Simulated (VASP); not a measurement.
Here is a VASP 6.6.1 calculation.

File INCAR:

```
ALGO = Normal
EDIFF = 1E-6
ENCUT = 500
GGA = PE
GGA_COMPAT = F
ISIF = 2
ISMEAR = 0
LASPH = T
LCHARG = F
LREAL = F
LWAVE = F
NBANDS = 50
NELM = 120
PREC = Accurate
SIGMA = 0.01
```

The input KPOINTS:

```
k-points
0
Gamma
  2 6 6
```

File POSCAR:

```
GeSe
1.0
   11.0103042339      0.0000000000      0.0000000000
    0.0000000000      3.8043314356      0.0000000000
    0.0000000000      0.0000000000      4.5363774520
Ge Se
4 4
Direct
    0.1254375735      0.7500000000      0.8860310481
    0.6254375735      0.7500000000      0.6139689519
    0.3745624265      0.2500000000      0.3860310481
    0.8745624265      0.2500000000      0.1139689519
    0.8516134864      0.7500000000      0.4877997614
    0.3516134864      0.7500000000      0.0122002386
    0.6483865136      0.2500000000      0.9877997614
    0.1483865136      0.2500000000      0.5122002386
```

Potentials or basis: VASP PAW PBE potentials, release 64 (Ge_d, Se).

Run with:

```sh
$ cat potpaw_PBE.64/Ge_d/POTCAR potpaw_PBE.64/Se/POTCAR > POTCAR
$ mpirun -np 1 vasp_std > vasp.out
```

(1) Predict the pressure.

(2) Estimate the band gap on the k mesh.

(3) Predict the largest force.

Results:

(1) 2.3 GPa.

(2) 0.82 eV.

(3) 0.286 eV/Å.

Timing: the PBE single point behind this (8 atoms in its input) took 3.9 min of wall time on one MPI rank of virtual AMD Turin. The host was shared with other jobs, which can slow a run.
